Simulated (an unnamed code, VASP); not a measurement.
Two plane-wave programs on Ga

File INCAR:

```
SYSTEM = Ga
PREC = Accurate
ENCUT = 520
EDIFF = 1E-6
ISMEAR = -1
SIGMA = 0.1
LREAL = .False.
LASPH = .True.
NELM = 60
ALGO = Normal
ISIF = 2
LWAVE = .False.
LCHARG = .False.
GGA = RP
NBANDS = 20
```

The input KPOINTS:

```
Automatic mesh
0
Gamma
  15 15 9
  0 0 0
```

POSCAR

```
Ga
1.0
   -2.4552598667      2.2683351774      1.3567985631
    2.2683351774     -2.4552598667      1.3567985631
    2.8961525336      2.8961525336     -1.6991514741
Ga
2
Direct
    0.9891191819      0.0108808181      1.0000000000
    0.7608808181      0.2391191819      0.5000000000
```

Input for the unnamed code:

```yaml
crystal:
  lattice:
    - [-2.4552598667, 2.2683351774, 1.3567985631]
    - [2.2683351774, -2.4552598667, 1.3567985631]
    - [2.8961525336, 2.8961525336, -1.6991514741]
  atoms:
    - { symbol: Ga, position: [0.9891191819, 0.0108808181, 1.0] }
    - { symbol: Ga, position: [0.7608808181, 0.2391191819, 0.5] }
hamiltonian:
  xc: rpbe
  pseudopotentials:
    kind: paw
    paw:
      Ga: "pseudopotentials/Ga.paw"
basis:
  ecutwfc: 420
  fft_grid_basis: typed
kpoints:
  mp_grid: { grid: [15, 15, 9], shift: [0, 0, 0] }
magnetization:
  spin_polarized: false
scf:
  occupations: { method: fermi_dirac, width: 0.1 }
  lower_state_search: "off"
output:
  stress: true
```

Alike in both runs: task single point; functional RPBE; k mesh 15 × 15 × 9; occupations fermi-dirac, width 0.1 eV; no spin polarisation.

|  | VASP | unnamed code |
| --- | --- | --- |
| version | VASP 6.6.1 | unnamed code |
| potentials or method | VASP PAW PBE potentials, release 64 (Ga_d) | plane waves (420 eV) with PAW, scalar-relativistic |
| plane-wave cutoff (eV) | 520 | 420 |
| valence electrons in the cell | 26 | 26 |

|  | VASP | unnamed code | unnamed code less VASP |
| --- | --- | --- | --- |
| pressure (GPa) | 7.9 | 7.6 | -0.26 |
| traceless stress, the component that is largest in VASP (GPa) | 0.24 | 0.21 | -0.028 |

VASP's potentials were made for PBE, not for RPBE. The functional is the same, so the differences come from potentials, cutoffs and numerics.

Run times:

|  | unnamed code | VASP |
| --- | --- | --- |
| wall time | 8.3 s | not given |
| run on | 2 threads | 1 core |
| processor | Intel Xeon Platinum 8375C (Ice Lake) | Intel Xeon 6975P-C (Granite Rapids) |
| launch command | not recorded | `mpirun -np 1 vasp_std > vasp.out` |

Each time is that of a single run on a host shared with other jobs, which can slow it. A run may also have computed things that aren't shown. The unnamed code was a development build. These times show the scale of the cost.
